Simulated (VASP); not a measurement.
# TiO2 (P4_2/mnm) in VASP: relaxation of the atoms with PBE

Aim: the relaxation of the atoms of TiO2 with PBE.

Program: VASP 6.6.1. These are calculated values, not measurements. Logs are shortened: lines on timing, memory, paths and dates and some standing lists are left out, and cuts for length are marked.

## (1) The cell of the first run

The structure is tetragonal, space group P4_2/mnm (No. 136). Conventional cell: a = 4.549 Å, b = 4.549 Å, c = 2.917 Å, α = 90.00°, β = 90.00°, γ = 90.00°. Ti (site symmetry mmm) has 6 O at 1.93 to 1.96 Å within 2.6 Å. Within 2.6 Å of O (site symmetry m2m) lie 3 Ti at 1.93 to 1.96 Å and 1 O at 2.52 Å.

## (2) Relaxation of the atoms, PBE (strained cell)

Contents of INCAR:

```
  PREC = Accurate
  ENCUT = 520
  EDIFF = 1E-6
  ISMEAR = 0
  SIGMA = 0.02
  LREAL = False
  LASPH = True
  NELM = 60
  ALGO = Normal
  ISIF = 2
  LWAVE = False
  LCHARG = False
  GGA = PE
  IBRION = 2
  NSW = 60
  EDIFFG = -0.002
```

Contents of KPOINTS:

```
regular mesh
0
Gamma
  6 6 10
```

Contents of POSCAR:

```
TiO2
1.0
    4.5489690478      0.0000000000      0.0000000000
    0.0000000000      4.5489690478      0.0000000000
    0.0000000000      0.0000000000      2.9174432642
Ti O
2 4
Direct
    0.0000000000      0.0000000000      0.0000000000
    0.5000000000      0.5000000000      0.5000000000
    0.3039441991      0.3039441991      0.0000000000
    0.1960558009      0.8039441991      0.5000000000
    0.6960558009      0.6960558009      0.0000000000
    0.8039441991      0.1960558009      0.5000000000
```

Potentials or basis: VASP PAW PBE potentials, release 64 (Ti_sv, O).

The run is started by

```
$ cat potpaw_PBE.64/Ti_sv/POTCAR potpaw_PBE.64/O/POTCAR > POTCAR
$ mpirun -np 1 vasp_std > vasp.out
```

OUTCAR:

```text
PREC = Accurate
   ENCUT = 520
   EDIFF = 1E-6
   ISMEAR = 0
   LREAL = False
   LASPH = True
   NELM = 60
   ISIF = 2
   GGA = PE
   IBRION = 2
   NSW = 60
   EDIFFG = -0.002

 ion  position               nearest neighbor table
   1  0.000  0.000  0.000-   4 1.93   6 1.93   4 1.93   6 1.93   5 1.96   3 1.96
   2  0.500  0.500  0.500-   3 1.93   5 1.93   3 1.93   5 1.93   4 1.96   6 1.96
   3  0.304  0.304  0.000-   2 1.93   2 1.93   1 1.96
   4  0.196  0.804  0.500-   1 1.93   1 1.93   2 1.96
   5  0.696  0.696  0.000-   2 1.93   2 1.93   1 1.96
   6  0.804  0.196  0.500-   1 1.93   1 1.93   2 1.96

  LATTYP: Found a simple tetragonal cell.
 ALAT       =     4.5489690478
 C/A-ratio  =     0.6413416389

  Lattice vectors:

 A1 = (   4.5489690478,   0.0000000000,   0.0000000000)
 A2 = (   0.0000000000,   4.5489690478,   0.0000000000)
 A3 = (   0.0000000000,   0.0000000000,   2.9174432642)

Analysis of symmetry for initial positions (statically):
=====================================================================
 Subroutine PRICEL returns:
 Original cell was already a primitive cell.

 Routine SETGRP: Setting up the symmetry group for a
 simple tetragonal supercell.

 Subroutine GETGRP returns: Found 16 space group operations
 (whereof  8 operations were pure point group operations)
 out of a pool of 16 trial point group operations.

The static configuration has the point symmetry D_2h.
 The point group associated with its full space group is D_4h.

Analysis of symmetry for dynamics (positions and initial velocities):
=====================================================================
 Subroutine PRICEL returns:
 Original cell was already a primitive cell.

 Routine SETGRP: Setting up the symmetry group for a
 simple tetragonal supercell.

 Subroutine GETGRP returns: Found 16 space group operations
 (whereof  8 operations were pure point group operations)
 out of a pool of 16 trial point group operations.

The dynamic configuration has the point symmetry D_2h.
 The point group associated with its full space group is D_4h.

 Subroutine INISYM returns: Found 16 space group operations
 (whereof  8 operations are pure point group operations),
 and found     1 'primitive' translations

----------------------------------------------------------------------------------------

                                     Primitive cell

  volume of cell :      60.3710

  direct lattice vectors                    reciprocal lattice vectors
     4.548969048  0.000000000  0.000000000     0.219830030  0.000000000  0.000000000
     0.000000000  4.548969048  0.000000000     0.000000000  0.219830030  0.000000000
     0.000000000  0.000000000  2.917443264     0.000000000  0.000000000  0.342765877

  length of vectors
     4.548969048  4.548969048  2.917443264     0.219830030  0.219830030  0.342765877

  position of ions in fractional coordinates (direct lattice)
     0.000000000  0.000000000  0.000000000
     0.500000000  0.500000000  0.500000000
     0.303944199  0.303944199  0.000000000
     0.196055801  0.803944199  0.500000000
     0.696055801  0.696055801  0.000000000
     0.803944199  0.196055801  0.500000000

  ion indices of the primitive-cell ions
   primitive index   ion index
                 1           1
                 2           2
                 3           3
                 4           4
                 5           5
                 6           6

----------------------------------------------------------------------------------------

 KPOINTS: regular mesh

Automatic generation of k-mesh.
 Grid dimensions read from file:
 generate k-points for:    6    6   10

 Generating k-lattice:

  Cartesian coordinates                     Fractional coordinates (reciprocal lattice)
     0.036638338  0.000000000  0.000000000     0.166666667  0.000000000  0.000000000
     0.000000000  0.036638338  0.000000000     0.000000000  0.166666667  0.000000000
     0.000000000  0.000000000  0.034276588     0.000000000  0.000000000  0.100000000

  Length of vectors
     0.036638338  0.036638338  0.034276588

  Shift w.r.t. Gamma in fractional coordinates (k-lattice)
     0.000000000  0.000000000  0.000000000

 Subroutine IBZKPT returns following result:
 ===========================================

 Found     60 irreducible k-points:

 Following reciprocal coordinates:
            Coordinates               Weight
  0.000000  0.000000  0.000000      1.000000
  0.166667  0.000000  0.000000      4.000000
  0.333333  0.000000  0.000000      4.000000
  0.500000  0.000000  0.000000      2.000000
  0.166667  0.166667  0.000000      4.000000
  0.333333  0.166667  0.000000      8.000000
[... 16 lines left out ...]
  0.333333  0.000000  0.200000      8.000000
  0.500000  0.000000  0.200000      4.000000
 [... further k-points ...]
   k-points           NKPTS =     60   k-points in BZ     NKDIM =     60   number of bands    NBANDS=     28
   number of dos      NEDOS =    301   number of ions     NIONS =      6
   total plane-waves  NPLWV =  31104
   dimension x,y,z NGX =    36 NGY =   36 NGZ =   24
   dimension x,y,z NGXF=    72 NGYF=   72 NGZF=   48
   ions per type =               2   4
   NGX,Y,Z   is equivalent  to a cutoff of  13.16, 13.16, 13.68 a.u.
   NGXF,Y,Z  is equivalent  to a cutoff of  26.31, 26.31, 27.35 a.u.
 SYSTEM =  unknown system
   PREC   = accura    normal or accurate (medium, high low for compatibility)
   ISTART =      0    job   : 0-new  1-cont  2-samecut
   ICHARG =      2    charge: 1-file 2-atom 10-const
   ISPIN  =      1    spin polarized calculation?
   LNONCOLLINEAR =      F non collinear calculations
   LSORBIT =      F    spin-orbit coupling
   LASPH  =      T    aspherical Exc in radial PAW
   ENCUT  =  520.0 eV  38.22 Ry    6.18 a.u.   8.46  8.46  5.42*2*pi/ulx,y,z
   NELM   =     60;   NELMIN=  2; NELMDL= -5     # of ELM steps
   EDIFF  = 0.1E-05   stopping-criterion for ELM
   LREAL  =      F    real-space projection
   EDIFFG = -.2E-02   stopping-criterion for IOM
   NSW    =     60    number of steps for IOM
   IBRION =      2    ionic relax: 0-MD 1-quasi-New 2-CG
   NFREE  =      1    steps in history (QN), initial steepest desc. (CG)
   ISIF   =      2    stress and relaxation
   ISYM   =      2    0-nonsym 1-usesym 2-fastsym
   POTIM  = 0.5000    time-step for ionic-motion
   TEBEG  =    0.0;   TEEND  =   0.0 temperature during run
   PSTRESS=    0.0 pullay stress
   NELECT =      48.0000    total number of electrons
   NUPDOWN=      -1.0000    fix difference up-down
   EMIN   =  10.00;   EMAX   =-10.00  energy-range for DOS
   EFERMI =   0.00;   METHOD = LEGACY
   ISMEAR =     0;   SIGMA  =   0.02  broadening in eV -4-tet -1-fermi 0-gaus
   EFERMI_NEDOS =   21; number of points for ismear=-14 and -15
   IALGO  =     38    algorithm
   IMIX   =      4    mixing-type and parameters
     AMIX     =   0.40;   BMIX     =  1.00
     AMIX_MAG =   1.60;   BMIX_MAG =  1.00
  volume/ion in A,a.u.               =      10.06        67.90
  Fermi-wavevector in a.u.,A,eV,Ry     =   1.516628  2.866012 31.295590  2.300161
  Thomas-Fermi vector in A             =   2.625992
   LORBIT       =      0    0 simple, 1 ext, 2 COOP (PROOUT), +10 PAW based schemes
   GGA     = PE    functional components
   LHFCALC =     F    Hartree Fock is set to
   AEXX    =    0.0000 exact exchange contribution
   IVDW    =     0    specifies the selected vdW correction
   LEPSILON=     F    determine dielectric tensor
   LRPA    =     F    only Hartree local field effects (RPA)
 conjugate gradient relaxation of ions
 non-spin polarized calculation
 Gauss-broadening in eV      SIGMA  =   0.02
  energy-cutoff  :      520.00
  volume of cell :       60.37
 maximum number of plane-waves:      1640
 NGX is ok and might be reduce to    36

--------------------------------------- Ionic step        1  -------------------------------------------

 number of electron      48.0000007 magnetization

 Free energy of the ion-electron system (eV)
  ---------------------------------------------------
  ext. energy  EPLUGINS =         0.00000000
  ---------------------------------------------------
  free energy    TOTEN  =       -53.51353970 eV

  energy without entropy =      -53.51353970  energy(sigma->0) =      -53.51353970

------------------------ aborting loop because EDIFF is reached ----------------------------------------

  FORCE on cell =-STRESS in cart. coord.  units (eV):
  Direction    XX          YY          ZZ          XY          YZ          ZX
  --------------------------------------------------------------------------------------
  -------------------------------------------------------------------------------------
  Total        5.2037622      5.2037622      6.2147322      0.0000000      0.0000000      0.0000000
  in kB      138.1018961    138.1018961    164.9318844      0.0000000      0.0000000      0.0000000
  external PRESSURE =     147.0452256 kB  Pullay stress =       0.0000000 kB
[... 65 lines left out ...]
  energy  without entropy=      -53.5155019284  energy(sigma->0) =      -53.51550193

--------------------------------------- Ionic step        3  -------------------------------------------

 number of electron      48.0000002 magnetization

 Free energy of the ion-electron system (eV)
  ---------------------------------------------------
  ext. energy  EPLUGINS =         0.00000000
  ---------------------------------------------------
  free energy    TOTEN  =       -53.51553643 eV

  energy without entropy =      -53.51553643  energy(sigma->0) =      -53.51553643

 E-fermi :   5.4398     XC(G=0): -11.5951

 val. band max:        5.2266239306   @ k =   0.0000   0.0000   0.0000
 cond. band min:       7.1033320816   @ k =   0.0000   0.0000   0.0000
 fundamental gap:      1.8767081510
 Fermi energy:         5.4398130596

 k-point     1 :       0.0000    0.0000    0.0000
  band No.  band energies     occupation
      1     -51.6122      2.00000
      2     -51.5917      2.00000
      3     -27.9544      2.00000
      4     -27.9544      2.00000
      5     -27.7659      2.00000
      6     -27.7659      2.00000
[... 733 lines left out ...]
     27       8.4526      0.00000
     28       8.4526      0.00000

 [... further k-points ...]

------------------------ aborting loop because EDIFF is reached ----------------------------------------

  FORCE on cell =-STRESS in cart. coord.  units (eV):
  Direction    XX          YY          ZZ          XY          YZ          ZX
  --------------------------------------------------------------------------------------
  -------------------------------------------------------------------------------------
  Total        5.1046208      5.1046208      6.0057833      0.0000000      0.0000000      0.0000000
  in kB      135.4707980    135.4707980    159.3866185      0.0000000      0.0000000      0.0000000
  external PRESSURE =     143.4427381 kB  Pullay stress =       0.0000000 kB
[... 21 lines left out ...]
  FREE ENERGIE OF THE ION-ELECTRON SYSTEM (eV)
  ---------------------------------------------------
  free  energy   TOTEN  =       -53.5155364301 eV

  energy  without entropy=      -53.5155364301  energy(sigma->0) =      -53.51553643

 reached required accuracy - stopping structural energy minimisation
```

It took 3.7 min on 1 thread of Oxide Virtual Turin-like, shared host; peak memory 0.2 GiB.

What came out:

* Free energy: -53.5155 eV
* Energy gained by relaxing: 0.3 meV/atom
* Ionic steps: 3
* Pressure after relaxing: 14.3 GPa
* Band gap on the k mesh: 1.88 eV

The path:
```
step  energy change (eV)  largest force (eV/Å)  pressure (GPa)
   1              0.0000                0.1528           14.70
   2             -0.0020                0.0191           14.30
   3             -0.0020                0.0004           14.34
```

Final structure:
```cif
data_structure
_symmetry_space_group_name_H-M 'P 1'
_symmetry_Int_Tables_number 1
_cell_length_a 4.5490
_cell_length_b 4.5490
_cell_length_c 2.9174
_cell_angle_alpha 90.000
_cell_angle_beta 90.000
_cell_angle_gamma 90.000
_cell_volume 60.37
loop_
_atom_site_label
_atom_site_type_symbol
_atom_site_fract_x
_atom_site_fract_y
_atom_site_fract_z
_atom_site_occupancy
Ti1 Ti 0.00000 0.00000 0.00000 1
Ti2 Ti 0.50000 0.50000 0.50000 1
O1 O 0.30293 0.30293 0.00000 1
O2 O 0.19707 0.80293 0.50000 1
O3 O 0.69707 0.69707 0.00000 1
O4 O 0.80293 0.19707 0.50000 1
```

Levels at points of the mesh, in eV from the valence-band top:
| k point | band 20 | band 21 | band 22 | band 23 | band 24 | band 25 | band 26 | band 27 | band 28 |
| --- | --- | --- | --- | --- | --- | --- | --- | --- | --- |
| (0.00, 0.00, 0.00) | -2.02 | -0.71 | -0.49 | -0.49 | 0.00 | 1.88 | 2.15 | 2.45 | 2.58 |
| (0.50, 0.00, 0.00) | -3.19 | -1.70 | -1.70 | -0.78 | -0.78 | 2.58 | 2.58 | 3.16 | 3.16 |
| (0.50, 0.50, 0.00) | -2.32 | -1.33 | -1.33 | -1.13 | -1.13 | 1.91 | 1.91 | 2.60 | 2.60 |
| (0.00, 0.00, 0.50) | -2.87 | -2.53 | -2.53 | -1.46 | -1.46 | 3.09 | 3.09 | 3.34 | 3.34 |
| (0.50, 0.00, 0.50) | -2.42 | -2.12 | -2.12 | -1.11 | -1.11 | 1.95 | 1.95 | 3.36 | 3.36 |
| (0.50, 0.50, 0.50) | -2.84 | -1.39 | -1.39 | -0.68 | -0.68 | 2.69 | 2.69 | 3.28 | 3.28 |

Caveat: the cell differs from its parent crystal (strained cell).
